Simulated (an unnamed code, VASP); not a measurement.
## Two plane-wave programs on GaP

```xyz
2
Lattice="0.0000 2.7803 2.7803 2.7803 0.0000 2.7803 2.7803 2.7803 0.0000" Properties=species:S:1:pos:R:3 pbc="T T T"
Ga    0.0000    0.0000    0.0000
P     1.3902    1.3902    1.3902
```

Alike in both runs: task single point; functional PBE; k mesh 12 × 12 × 12; occupations gaussian, width 0.02 eV; no spin polarisation.

```csv
,VASP,unnamed code
version,VASP 6.6.1,unnamed code
potentials or method,"VASP PAW PBE potentials, release 64 (Ga_d, P)","scalar-relativistic, plane waves, PAW"
plane-wave cutoff (eV),500,420
valence electrons in the cell,18,18
```

```tsv
	VASP	unnamed code	unnamed code less VASP
gap on the k mesh at the Fermi level (eV)	1.34	1.34	+0.003
least direct gap on the mesh (eV)	1.34	1.34	+0.003
pressure (GPa)	-2.2	-2.1	+0.06
```

With one functional, cell and mesh, what is left measures potentials, basis and numerics.

Cost of the runs:

|  | VASP | unnamed code |
| --- | --- | --- |
| wall time | not given | 5.5 s |
| run on | 1 core | 1 thread |
| processor | Intel Xeon 8259CL | Intel Xeon at 2.3 GHz |
| launch command | `mpirun -np 1 vasp_std > vasp.out` | `dft run input.yaml --threads 1 --pin off --max-ram 3072MiB --backend cpu --events-out ev --progress --plain --runs-dir out` |

Each time is that of a single run on a host shared with other jobs, which can slow it. A time includes anything else that the run computed. The unnamed code was a development build.
